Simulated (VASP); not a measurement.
# Be (P6_3/mmc) in VASP: further runs

Be is run at these levels: PBEsol; tasks: single point, relaxation of cell and atoms.

Program: VASP 6.6.1. These are calculated values, not measurements. Logs are shortened: lines on timing, memory, paths and dates and some standing lists are left out, and cuts for length are marked.

## (1) The cell of the first run

The structure is hexagonal, space group P6_3/mmc (No. 194). The conventional cell has a = 1.967 Å, b = 1.967 Å, c = 3.145 Å, α = 90.00°, β = 90.00°, γ = 120.00°. Be (site symmetry -6m2) has 12 Be at 1.94 to 1.97 Å within 2.6 Å.

## (2) Single point, PBEsol

Input file INCAR:

```
SYSTEM = Be
PREC = Accurate
ENCUT = 520
EDIFF = 1E-6
ISMEAR = -1
SIGMA = 0.1
LREAL = .False.
LASPH = .True.
NELM = 80
ALGO = Normal
ISIF = 2
LWAVE = .False.
LCHARG = .False.
GGA = PS
NBANDS = 9
```

Input file KPOINTS:

```
regular mesh
0
Gamma
  24 24 14
  0 0 0
```

Input file POSCAR:

```
Be
1.0
    1.9668242815      0.0000000000      0.0000000000
   -0.9834121407      1.7033197925      0.0000000000
    0.0000000000      0.0000000000      3.1449118879
Be
2
Direct
    0.3333333333      0.6666666667      0.2500000000
    0.6666666667      0.3333333333      0.7500000000
```

Potentials or basis: VASP PAW PBE potentials, release 64 (Be).

The run is started by

```console
$ cat potpaw_PBE.64/Be/POTCAR > POTCAR
$ mpirun -np 1 vasp_std > vasp.out
```

OUTCAR:

```text
SYSTEM = Be
   PREC = Accurate
   ENCUT = 520
   EDIFF = 1E-6
   ISMEAR = -1
   LREAL = .False.
   LASPH = .True.
   NELM = 80
   ISIF = 2
   GGA = PS

 ion  position               nearest neighbor table
   1  0.333  0.667  0.250-   2 1.94   2 1.94   2 1.94   2 1.94   2 1.94   2 1.94
   2  0.667  0.333  0.750-   1 1.94   1 1.94   1 1.94   1 1.94   1 1.94   1 1.94

  LATTYP: Found a hexagonal cell.
 ALAT       =     1.9668242815
 C/A-ratio  =     1.5989795924

  Lattice vectors:

 A1 = (   1.9668242815,   0.0000000000,   0.0000000000)
 A2 = (  -0.9834121407,   1.7033197925,   0.0000000000)
 A3 = (   0.0000000000,   0.0000000000,   3.1449118879)

Analysis of symmetry for initial positions (statically):
=====================================================================
 Subroutine PRICEL returns:
 Original cell was already a primitive cell.

 Routine SETGRP: Setting up the symmetry group for a
 hexagonal supercell.

 Subroutine GETGRP returns: Found 24 space group operations
 (whereof 12 operations were pure point group operations)
 out of a pool of 24 trial point group operations.

The static configuration has the point symmetry D_3d.
 The point group associated with its full space group is D_6h.

Analysis of symmetry for dynamics (positions and initial velocities):
=====================================================================
 Subroutine PRICEL returns:
 Original cell was already a primitive cell.

 Routine SETGRP: Setting up the symmetry group for a
 hexagonal supercell.

 Subroutine GETGRP returns: Found 24 space group operations
 (whereof 12 operations were pure point group operations)
 out of a pool of 24 trial point group operations.

The dynamic configuration has the point symmetry D_3d.
 The point group associated with its full space group is D_6h.

 Subroutine INISYM returns: Found 24 space group operations
 (whereof 12 operations are pure point group operations),
 and found     1 'primitive' translations

----------------------------------------------------------------------------------------

                                     Primitive cell

  volume of cell :      10.5359

  direct lattice vectors                    reciprocal lattice vectors
     1.966824282  0.000000000  0.000000000     0.508433829  0.293544408  0.000000000
    -0.983412141  1.703319793  0.000000000     0.000000000  0.587088816  0.000000000
     0.000000000  0.000000000  3.144911888     0.000000000  0.000000000  0.317973932

  length of vectors
     1.966824282  1.966824281  3.144911888     0.587088816  0.587088816  0.317973932

  position of ions in fractional coordinates (direct lattice)
     0.333333333  0.666666667  0.250000000
     0.666666667  0.333333333  0.750000000

  ion indices of the primitive-cell ions
   primitive index   ion index
                 1           1
                 2           2

----------------------------------------------------------------------------------------

 KPOINTS: regular mesh

Automatic generation of k-mesh.
 Grid dimensions read from file:
 generate k-points for:   24   24   14

 Generating k-lattice:

  Cartesian coordinates                     Fractional coordinates (reciprocal lattice)
     0.021184743  0.012231017  0.000000000     0.041666667 -0.000000000  0.000000000
     0.000000000  0.024462034  0.000000000     0.000000000  0.041666667  0.000000000
     0.000000000  0.000000000  0.022712424     0.000000000  0.000000000  0.071428571

  Length of vectors
     0.024462034  0.024462034  0.022712424

  Shift w.r.t. Gamma in fractional coordinates (k-lattice)
     0.000000000  0.000000000  0.000000000

 Subroutine IBZKPT returns following result:
 ===========================================

 Found    488 irreducible k-points:

 Following reciprocal coordinates:
            Coordinates               Weight
  0.000000  0.000000  0.000000      1.000000
  0.041667  0.000000  0.000000      6.000000
  0.083333  0.000000  0.000000      6.000000
  0.125000 -0.000000  0.000000      6.000000
  0.166667  0.000000  0.000000      6.000000
  0.208333  0.000000  0.000000      6.000000
[... 16 lines left out ...]
  0.416667  0.041667  0.000000     12.000000
  0.458333  0.041667  0.000000     12.000000
 [... further k-points ...]
   k-points           NKPTS =    488   k-points in BZ     NKDIM =    488   number of bands    NBANDS=      9
   number of dos      NEDOS =    301   number of ions     NIONS =      2
   total plane-waves  NPLWV =   6144
   dimension x,y,z NGX =    16 NGY =   16 NGZ =   24
   dimension x,y,z NGXF=    32 NGYF=   32 NGZF=   48
   ions per type =               2
   NGX,Y,Z   is equivalent  to a cutoff of  13.52, 13.52, 12.69 a.u.
   NGXF,Y,Z  is equivalent  to a cutoff of  27.05, 27.05, 25.37 a.u.
 SYSTEM =  Be
   PREC   = accura    normal or accurate (medium, high low for compatibility)
   ISTART =      0    job   : 0-new  1-cont  2-samecut
   ICHARG =      2    charge: 1-file 2-atom 10-const
   ISPIN  =      1    spin polarized calculation?
   LNONCOLLINEAR =      F non collinear calculations
   LSORBIT =      F    spin-orbit coupling
   LASPH  =      T    aspherical Exc in radial PAW
   ENCUT  =  520.0 eV  38.22 Ry    6.18 a.u.   3.66  3.66  5.85*2*pi/ulx,y,z
   NELM   =     80;   NELMIN=  2; NELMDL= -5     # of ELM steps
   EDIFF  = 0.1E-05   stopping-criterion for ELM
   LREAL  =      F    real-space projection
   EDIFFG = 0.1E-04   stopping-criterion for IOM
   NSW    =      0    number of steps for IOM
   IBRION =     -1    ionic relax: 0-MD 1-quasi-New 2-CG
   NFREE  =      0    steps in history (QN), initial steepest desc. (CG)
   ISIF   =      2    stress and relaxation
   ISYM   =      2    0-nonsym 1-usesym 2-fastsym
   POTIM  = 0.5000    time-step for ionic-motion
   TEBEG  =    0.0;   TEEND  =   0.0 temperature during run
   PSTRESS=    0.0 pullay stress
   NELECT =       4.0000    total number of electrons
   NUPDOWN=      -1.0000    fix difference up-down
   EMIN   =  10.00;   EMAX   =-10.00  energy-range for DOS
   EFERMI =   0.00;   METHOD = LEGACY
   ISMEAR =    -1;   SIGMA  =   0.10  broadening in eV -4-tet -1-fermi 0-gaus
   EFERMI_NEDOS =   21; number of points for ismear=-14 and -15
   IALGO  =     38    algorithm
   IMIX   =      4    mixing-type and parameters
     AMIX     =   0.40;   BMIX     =  1.00
     AMIX_MAG =   1.60;   BMIX_MAG =  1.00
  volume/ion in A,a.u.               =       5.27        35.55
  Fermi-wavevector in a.u.,A,eV,Ry     =   1.185418  2.240115 19.119113  1.405215
  Thomas-Fermi vector in A             =   2.321612
   LORBIT       =      0    0 simple, 1 ext, 2 COOP (PROOUT), +10 PAW based schemes
   GGA     = PS    functional components
   LHFCALC =     F    Hartree Fock is set to
   AEXX    =    0.0000 exact exchange contribution
   IVDW    =     0    specifies the selected vdW correction
   LEPSILON=     F    determine dielectric tensor
   LRPA    =     F    only Hartree local field effects (RPA)
 non-spin polarized calculation
  energy-cutoff  :      520.00
  volume of cell :       10.54
 maximum number of plane-waves:       300
 NGX is ok and might be reduce to    16

 number of electron       4.0000000 magnetization

 Free energy of the ion-electron system (eV)
  ---------------------------------------------------
  ext. energy  EPLUGINS =         0.00000000
  ---------------------------------------------------
  free energy    TOTEN  =        -6.83972686 eV

  energy without entropy =       -6.83504007  energy(sigma->0) =       -6.83738346

 E-fermi :  10.8162     XC(G=0): -12.0243

 val. band max:       10.8125343594   @ k =   0.3333   0.0417   0.0000
 cond. band min:      10.8310543185   @ k =   0.2500   0.2083   0.0714
 fundamental gap:      0.0185199591
 Fermi energy:        10.8161565562

 k-point     1 :       0.0000    0.0000    0.0000
  band No.  band energies     occupation
      1      -2.7357      2.00000
      2       4.4925      2.00000
      3      13.4398      0.00000
      4      33.1219      0.00000
      5      33.1219      0.00000
      6      36.7718      0.00000
      7      36.7718      0.00000
      8      39.1982      0.00000
      9      45.9338      0.00000

 k-point     2 :       0.0417    0.0000    0.0000
  band No.  band energies     occupation
      1      -2.6803      2.00000
      2       4.5801      2.00000
      3      13.4302      0.00000
      4      32.5197      0.00000
      5      32.5972      0.00000
      6      36.8258      0.00000
      7      37.1129      0.00000
      8      39.0933      0.00000
      9      44.9971      0.00000

 k-point     3 :       0.0833    0.0000    0.0000
  band No.  band energies     occupation
      1      -2.5139      2.00000
      2       4.8428      2.00000
      3      13.4001      0.00000
      4      30.9679      0.00000
      5      31.4719      0.00000
      6      36.9581      0.00000
      7      37.6278      0.00000
      8      38.7284      0.00000
      9      43.0923      0.00000

 k-point     4 :       0.1250   -0.0000    0.0000
  band No.  band energies     occupation
      1      -2.2358      2.00000
      2       5.2804      2.00000
      3      13.3431      0.00000
      4      28.9268      0.00000
      5      30.2019      0.00000
      6      37.0872      0.00000
      7      37.7908      0.00000
      8      37.9497      0.00000
      9      40.8348      0.00000
[... 205 lines left out ...]
 k-point    22 :       0.3750    0.0417    0.0000
  band No.  band energies     occupation
      1       2.3190      2.00000
      2       9.6849      1.99998
      3      12.3188      0.00000
      4      20.0144      0.00000
      5      23.1941      0.00000
      6      23.4733      0.00000
      7      27.6307      0.00000
      8      34.4126      0.00000
      9      39.8049      0.00000

 k-point    23 :       0.4167    0.0417    0.0000
  band No.  band energies     occupation
      1       3.3054      2.00000
      2       8.4833      2.00000
      3      13.9101      0.00000
      4      20.2281      0.00000
      5      20.9730      0.00000
      6      22.7533      0.00000
      7      26.7504      0.00000
      8      34.1441      0.00000
      9      39.5546      0.00000

 k-point    24 :       0.4583    0.0417    0.0000
  band No.  band energies     occupation
      1       4.0831      2.00000
      2       7.5757      2.00000
      3      15.3172      0.00000
      4      19.2477      0.00000
      5      20.5527      0.00000
      6      22.1955      0.00000
      7      26.3078      0.00000
      8      34.0080      0.00000
      9      39.3570      0.00000

 [... further k-points ...]

------------------------ aborting loop because EDIFF is reached ----------------------------------------

  FORCE on cell =-STRESS in cart. coord.  units (eV):
  Direction    XX          YY          ZZ          XY          YZ          ZX
  --------------------------------------------------------------------------------------
  -------------------------------------------------------------------------------------
  Total        6.2919177      6.2919177      6.2991517      0.0000000      0.0000000      0.0000000
  in kB      956.8048765    956.8048765    957.9049348      0.0000000      0.0000000      0.0000000
  external PRESSURE =     957.1715626 kB  Pullay stress =       0.0000000 kB

 VOLUME and BASIS-vectors are now :
 -----------------------------------------------------------------------------
  energy-cutoff  :      520.00
  volume of cell :       10.54
      direct lattice vectors                 reciprocal lattice vectors
     1.966824282  0.000000000  0.000000000     0.508433829  0.293544408  0.000000000
    -0.983412141  1.703319793  0.000000000     0.000000000  0.587088816  0.000000000
     0.000000000  0.000000000  3.144911888     0.000000000  0.000000000  0.317973932

 POSITION                                       TOTAL-FORCE (eV/Angst)
 -----------------------------------------------------------------------------------
     -0.00000      1.13555      0.78623        -0.000000      0.000000      0.000000
      0.98341      0.56777      2.35868         0.000000     -0.000000      0.000000
 -----------------------------------------------------------------------------------
    total drift:                                0.000000     -0.000000      0.000000

  FREE ENERGIE OF THE ION-ELECTRON SYSTEM (eV)
  ---------------------------------------------------
  free  energy   TOTEN  =        -6.8397268566 eV

  energy  without entropy=       -6.8350400690  energy(sigma->0) =       -6.83738346
```

It took 9.2 s on 1 thread of Intel Xeon 8481C, shared host; peak memory 0.15 GiB.

Results:

| Item | Value |
| --- | --- |
| Free energy | -6.8397 eV |
| Pressure | 95.7 GPa |
| Band gap on the k mesh | zero (bands 2 and 3 overlap by 2.58 eV) |

Caveat: the cell stands under pressure; the PAW data sets were made with another functional, which shifts forces and pressure a little.

## (3) Relaxation of cell and atoms, PBEsol, target pressure 21.2 GPa, at which the enthalpy is minimised

This run uses another cell than the first one, of 6.83 Å³/atom.

Input file INCAR:

```
PREC = Accurate
ENCUT = 600
EDIFF = 1E-6
ISMEAR = -1
SIGMA = 0.1
LREAL = F
LASPH = T
NELM = 100
ALGO = Normal
ISIF = 3
LWAVE = F
LCHARG = F
GGA = PS
IBRION = 2
NSW = 80
EDIFFG = -0.002
PSTRESS = 212.0
```

Input file KPOINTS:

```
Automatic mesh
0
Gamma
  24 24 12
```

Input file POSCAR:

```
Be
1.0
    2.1519217805      0.0000000000      0.0000000000
   -1.0759608903      1.8636189289      0.0000000000
    0.0000000000      0.0000000000      3.4084818800
Be
2
Direct
    0.3333333333      0.6666666667      0.2500000000
    0.6666666667      0.3333333333      0.7500000000
```

Potentials or basis: VASP PAW PBE potentials, release 64 (Be).

The run is started by

```console
$ cat potpaw_PBE.64/Be/POTCAR > POTCAR
$ mpirun -np 1 vasp_std > vasp.out
```

It took 24 s on 1 thread of Intel Xeon 8481C, shared host; peak memory 0.15 GiB.

It converged, with:

| Property | Result |
| --- | --- |
| Free energy | -7.8769 eV |
| Relaxed volume | 6.86 Å³/atom |
| Relaxed cell | a = 2.154 Å, b = 2.154 Å, c = 3.413 Å, α = 90.00°, β = 90.00°, γ = 120.00° |
| Space group after relaxing (to 0.1 Å) | P6_3/mmc (No. 194) |
| Energy change on relaxing (the run minimises the enthalpy) | -2.9 meV/atom |
| Ionic steps | 3 |
| Pressure after relaxing | 21.2 GPa |
| Band gap on the k mesh | zero (bands 2 and 3 overlap by 2.22 eV) |

Step by step:
```
step  energy change (eV)  largest force (eV/Å)  pressure (GPa)  volume (Å³)
   1              0.0000                0.0000           21.80        13.67
   2             -0.0068                0.0000           21.09        13.72
   3             -0.0057                0.0000           21.20        13.71
```

Final structure:
```
Be
1.0
     2.15398    0.00000    0.00000
    -1.07699    1.86540    0.00000
     0.00000    0.00000    3.41261
Be
2
Direct
  0.33333 0.66667 0.25000
  0.66667 0.33333 0.75000
```

Levels at points of the mesh, in eV from the Fermi level:
```tsv
k point	band 1	band 2	band 3	band 4	band 5
(0.00, 0.00, 0.00)	-12.12	-5.05	1.56	18.02	18.02
(0.50, 0.00, 0.00)	-5.54	-3.23	3.98	7.00	7.71
(0.00, 0.00, 0.50)	-9.87	-9.87	11.77	11.77	19.86
(0.50, 0.00, 0.50)	-4.06	-4.06	2.10	2.10	13.44
```

Caveat: the cell is relaxed towards a set pressure, so the run minimises the enthalpy, not the energy; the PAW data sets were made with another functional, which shifts forces and pressure a little.

(Continued in part 2 of 2.)

The gap in the log of VASP goes by the Fermi energy; the results here count the filled bands.